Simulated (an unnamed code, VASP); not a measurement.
Zr2Pb3C3 in VASP and in the unnamed code

```
CELL_PARAMETERS angstrom
5.27212 0.00000 0.00000
0.00000 5.27212 0.00000
0.00000 0.00000 10.04994
ATOMIC_POSITIONS crystal
Zr 0.50000 0.50000 0.79758
Zr 0.50000 0.50000 0.20242
Pb 0.50000 0.00000 0.00000
Pb 0.00000 0.50000 0.00000
Pb 0.50000 0.50000 0.50000
C 0.00000 0.00000 0.06451
C 0.00000 0.00000 0.93549
C 0.50000 0.50000 0.00000
```

Alike in both runs: functional PBE; k mesh 3 × 3 × 2; occupations gaussian, width 0.2 eV; no spin polarisation.

The unnamed code relaxed the structure, and its values are those at the end. VASP's run is a single point on that final structure, the one shown.

|  | VASP | unnamed code |
| --- | --- | --- |
| version | VASP 6.6.1 | unnamed code |
| potentials or method | VASP PAW PBE potentials, release 64 (Zr_sv, Pb_d, C) | scalar-relativistic, plane waves, PAW |
| plane-wave cutoff (eV) | 600 | 420 |
| valence electrons in the cell | 78 | 78 |

|  | VASP | unnamed code | unnamed code less VASP |
| --- | --- | --- | --- |
| gap on the k mesh at the Fermi level (eV) | none | none | - |
| pressure (GPa) | 0.2 | 0.2 | -0.02 |
| rms of the force components (eV/Å) | 0.034 | 0.005 | -0.0291 |

A gap of «none» marks a metal or a gap that the smearing closes.

The k mesh is coarse, so the values compare programs but aren't converged. Neither program's run includes spin-orbit coupling.

Run times:

- unnamed code: 59 s of wall time on 1 thread of an Intel Xeon Platinum 8488C (Sapphire Rapids), started by `dft run input.yaml --threads 1 --pin off --max-ram 2560MiB --backend cpu --events-out ev --progress --plain --runs-dir out`.

Each run was timed once on a host shared with other jobs, which can slow it. The unnamed code's time covers its whole relaxation, of 12 steps. The unnamed code was a development build.
